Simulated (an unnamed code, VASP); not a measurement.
**One calculation of MgO5, two programs**

```xyz
6
Lattice="0.0000 3.7375 3.7375 3.7375 0.0000 3.7375 3.7375 3.7375 0.0000" Properties=species:S:1:pos:R:3 pbc="T T T"
Mg    0.0000    0.0000    0.0000
O     1.1428    1.1428    1.1428
O     2.5948    2.5948    1.1428
O     2.5948    1.1428    2.5948
O     1.1428    2.5948    2.5948
O     3.7375    3.7375    3.7375
```

Alike in both runs: functional PBE; k mesh 4 × 4 × 4; occupations gaussian, width 0.1 eV; collinear spin.

The unnamed code relaxed the structure, and its values are those at the end. VASP's run is a single point on that final structure, the one shown.

|  | VASP | unnamed code |
| --- | --- | --- |
| version | VASP 6.6.1 | unnamed code |
| potentials or method | VASP PAW PBE potentials, release 64 (Mg_sv, O) | scalar-relativistic, plane waves, PAW |
| plane-wave cutoff (eV) | 840 | 420 |
| valence electrons in the cell | 40 | 40 |

The unnamed code gave:

```
gap on the k mesh at the Fermi level (eV)                     : none
pressure (GPa)                                                : 0.1
rms of the force components (eV/Å)                            : 0.001
net moment per atom (μB)                                      : 1.33
size of the moment on the site where the two differ most (μB) : 1.90
```

Problem. Which values does VASP return?

Solution. gap on the k mesh at the Fermi level (eV): none; pressure (GPa): 0.1; rms of the force components (eV/Å): 0.020; net moment per atom (μB): 1.33; size of the moment on the site where the two differ most (μB): 1.54.

Site moments also hang on the region over which each program counts them. A gap of «none» marks a metal or a gap that the smearing closes.

The k mesh is coarse, so the values compare programs but aren't converged.

How long it took:

|  | unnamed code | VASP |
| --- | --- | --- |
| wall time | 43 s | not given |
| run on | 1 thread | 1 core |
| processor | Arm Neoverse V2 | Intel Xeon Platinum 8275CL (Skylake/Cascade Lake) |
| launch command | `dft run input.yaml --threads 1 --pin off --max-ram 2560MiB --backend cpu --events-out ev --progress --plain --runs-dir out` | `mpirun -np 1 vasp_std > vasp.out` |

Each run was timed once on a host shared with other jobs, which can slow it. The unnamed code's time covers its whole relaxation, of 9 steps. The unnamed code was a development build. These times show the scale of the cost.
